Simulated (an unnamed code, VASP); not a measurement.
Two plane-wave programs on Ni

Contents of POSCAR:

```
Ni
1.0
    0.0000000000      1.7659800000      1.7659800000
    1.7659800000      0.0000000000      1.7659800000
    3.5319600000      3.5319600000      0.0000000000
Ni
2
Direct
    0.0000000000      0.0000000000      0.0000000000
    0.0000000000      0.0000000000      0.5000000000
```

File INCAR.step1:

```
SYSTEM = Ni
ALGO = Normal
EDIFF = 1E-4
ENCUT = 520
GGA = PE
ISMEAR = -1
ISPIN = 2
LASPH = .True.
LCHARG = .False.
LMAXMIX = 4
LREAL = .False.
LWAVE = .True.
MAGMOM = 2 -2
NBANDS = 21
NELM = 150
PREC = Accurate
SIGMA = 0.05
```

Contents of INCAR.step2:

```
SYSTEM = Ni
ALGO = Normal
EDIFF = 1E-6
ENCUT = 520
ISIF = 2
ISMEAR = -1
ISPIN = 2
ISTART = 1
LASPH = .True.
LCHARG = .False.
LMAXMIX = 4
LMIXTAU = .True.
LORBIT = 11
LREAL = .False.
LWAVE = .False.
MAGMOM = 2 -2
METAGGA = R2SCAN
NBANDS = 21
NELM = 150
PREC = Accurate
SIGMA = 0.05
```

Contents of KPOINTS:

```
k-points
0
Gamma
  12 12 6
  0 0 0
```

Input for the unnamed code:

```yaml
crystal:
  lattice:
    - [0.0, 1.76598, 1.76598]
    - [1.76598, 0.0, 1.76598]
    - [3.53196, 3.53196, 0.0]
  atoms:
    - { symbol: Ni, position: [0.0, 0.0, 0.0], spin: 2.0 }
    - { symbol: Ni, position: [0.0, 0.0, 0.5], spin: -2.0 }
magnetization:
  spin_polarized: true
hamiltonian:
  xc: r2scan
  pseudopotentials: { kind: paw }
basis:
  ecutwfc: 500
kpoints:
  mp_grid: { grid: [12, 12, 6] }
scf:
  occupations: { method: fermi_dirac, width: 0.05 }
  lower_state_search: "off"
output:
  forces: true
  stress: true
```

Alike in both runs: task single point; functional r2SCAN; k mesh 12 × 12 × 6; occupations fermi-dirac, width 0.05 eV; collinear spin.

|  | VASP | unnamed code |
| --- | --- | --- |
| version | VASP 6.6.1 | unnamed code |
| potentials or method | VASP PAW PBE potentials, release 64 (Ni) | PAW, plane waves, scalar-relativistic |
| plane-wave cutoff (eV) | 520 | 500 |
| valence electrons in the cell | 20 | 36 |

|  | VASP | unnamed code | unnamed code less VASP |
| --- | --- | --- | --- |
| pressure (GPa) | -9.3 | -9.8 | -0.42 |
| traceless stress, the component that is largest in VASP (GPa) | 0.84 | 0.88 | +0.048 |
| net moment per atom (μB) | 0.00 | 0.00 | 0.000 |
| size of the moment on the site where the two differ most (μB) | 0.50 | 0.53 | +0.034 |

VASP's potentials were made for PBE, not for r2SCAN. Site moments also hang on the region over which each program counts them. With one functional, cell and mesh, what is left measures potentials, basis and numerics. VASP's potentials hold 20 valence electrons a cell and the unnamed code's 36, so a difference there can come from the potentials and not from the codes. The unnamed code's warnings: stability check not made.
